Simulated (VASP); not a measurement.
Set up this calculation in VASP 6.6.1, as the native input.

```yaml
Task: single point
Functional: PBE
Potentials_or_basis: VASP PAW PBE potentials, release 64 (Mn_pv, Sb)
Cutoff: 520 eV
k_mesh: 12 × 12 × 8
Occupations: gaussian, width 0.05 eV
Spin: no spin polarisation
Dipole_correction: no
Further_INCAR_settings: ALGO = Normal; EDIFF = 1e-07; NBANDS = 26
```

The structure of MnSb lies in POSCAR:

```
MnSb
1.0
    4.0896826243      0.0000000000      0.0000000000
   -2.0448413122      3.5417690461      0.0000000000
    0.0000000000      0.0000000000      4.7750232261
Mn Sb
2 2
Direct
    0.0000000000      0.0000000000      0.0000000000
    0.0000000000      0.0000000000      0.5000000000
    0.3333333333      0.6666666667      0.2500000000
    0.6666666667      0.3333333333      0.7500000000
```

One way to write it, as run:

INCAR

```
SYSTEM = MnSb
ALGO     = Normal         ! electronic algorithm
EDIFF    = 1E-7           ! SCF threshold, eV
ENCUT    = 520            ! plane-wave cutoff, eV
GGA      = PE             ! functional
ISIF     = 2              ! what is computed and relaxed
ISMEAR   = 0              ! smearing method
LASPH    = .True.         ! aspherical terms in the spheres
LCHARG   = .True.         ! write CHGCAR
LELF     = .True.         ! ELF
LREAL    = .False.        ! projectors in reciprocal space
LVHAR    = .True.       
LWAVE    = .False.        ! write WAVECAR
NBANDS   = 26             ! bands
NELM     = 80             ! most SCF steps
PREC     = Accurate       ! precision mode
SIGMA    = 0.05           ! smearing width, eV
```

KPOINTS

```
k-points
0
Gamma
  12 12 8
  0 0 0
```

Potentials or basis: VASP PAW PBE potentials, release 64 (Mn_pv, Sb).

Run with:

```sh
$ cat potpaw_PBE.64/Mn_pv/POTCAR potpaw_PBE.64/Sb/POTCAR > POTCAR
$ mpirun -np 1 vasp_std > vasp.out
```

It gave:

| Property | Result |
| --- | --- |
| Pressure | 2.7 GPa |
| Band gap on the k mesh | zero (bands 18 and 19 overlap by 1.00 eV) |

Caveat: spin-orbit coupling is left out, which moves the levels of the heavy elements; the run has no spin polarisation.

It took 97 s on 1 thread of AMD EPYC 9R45 96-Core Processor (Zen 5), on a shared host, peak memory 0.25 GiB.
